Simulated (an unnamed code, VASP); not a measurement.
# RuIF in VASP and in the unnamed code

The input INCAR:

```
ALGO     = Normal         # electronic algorithm
DIPOL    = 0.5 0.5 0.304
EDIFF    = 1E-6           # SCF threshold, eV
ENCUT    = 520            # plane-wave cutoff, eV
GGA      = PE             # functional
IDIPOL   = 3            
ISIF     = 2              # what is computed and relaxed
ISMEAR   = 0              # smearing method
LASPH    = T              # aspherical terms in the spheres
LCHARG   = F              # write CHGCAR
LDIPOL   = T            
LREAL    = F              # projectors in reciprocal space
LWAVE    = F              # write WAVECAR
NBANDS   = 21             # bands
NELM     = 60             # most SCF steps
PREC     = Accurate       # precision mode
SIGMA    = 0.01           # smearing width, eV
```

Contents of KPOINTS:

```
k-points
0
Gamma
  12 12 1
```

The input POSCAR:

```
RuIF
1.0
    3.7203879223      0.0000000000      0.0000000000
   -1.8601939611      3.2219504527      0.0000000000
    0.0000000000      0.0000000000     29.5767947488
Ru F I
1 1 1
Direct
    0.0000000000      0.0000000000      0.3083604513
    0.3333333333      0.6666666667      0.3408877007
    0.6666666667      0.3333333333      0.2636296709
```

Input for the unnamed code:

```yaml
crystal:
  lattice:
    - [3.7203879223, 0.0, 0.0]
    - [-1.8601939611, 3.2219504527, 0.0]
    - [0.0, 0.0, 29.5767947488]
  atoms:
    - { symbol: Ru, position: [0.0, 0.0, 0.3083604513] }
    - { symbol: F, position: [0.3333333333, 0.6666666667, 0.3408877007] }
    - { symbol: I, position: [0.6666666667, 0.3333333333, 0.2636296709] }
  periodic: [true, true, false]
kpoints:
  mp_grid: { grid: [12, 12, 1] }
  band_path:
    path:
      - [0.0, 0.0, 0.0]
      - [0.5, 0.0, 0.0]
      - [0.3333333333, 0.3333333333, 0.0]
      - [0.3666666667, 0.2666666667, 0.0]
    npoints: 1
hamiltonian:
  xc: pbe
scf:
  occupations: { method: fixed }
  n_extra_bands: 4
output:
  forces: true
  stress: true
  eigenvalues: true
```

Alike in both runs: task single point; functional PBE; k mesh 12 × 12 × 1; no spin polarisation.

```csv
,VASP,unnamed code
version,VASP 6.6.1,unnamed code
potentials or method,"VASP PAW PBE potentials, release 64 (Ru_pv, F, I)","plane waves, PAW"
plane-wave cutoff (eV),520,420
occupations,"gaussian, width 0.01 eV",fixed
valence electrons in the cell,28,40
```

The unnamed code gave:

* gap on the k mesh at the Fermi level (eV): 1.04
* rms of the force components (eV/Å): 0.113

**Question.** What did VASP give for the same quantities?

**Answer.** gap on the k mesh at the Fermi level (eV): 1.04; rms of the force components (eV/Å): 0.118.

Atom by atom the forces differ by 0.009 eV/Å (rms over components). VASP's potentials hold 28 valence electrons a cell and the unnamed code's 40, so a difference there can come from the potentials and not from the codes.

Neither program's run includes spin-orbit coupling.

How long it took:

|  | VASP | unnamed code |
| --- | --- | --- |
| wall time | not given | 9.4 s |
| run on | 1 core | 2 threads |
| processor | AMD EPYC 7R43 (Zen 3) | Arm Neoverse V2 |
| launch command | `mpirun -np 1 vasp_std > vasp.out` | `dft run input.yaml --threads 2 --pin off --max-ram 2764MiB --backend cpu --events-out ev --progress --plain --runs-dir out` |

Each time is that of a single run on a host shared with other jobs, which can slow it. A time includes anything else that the run computed. The unnamed code was a development build.
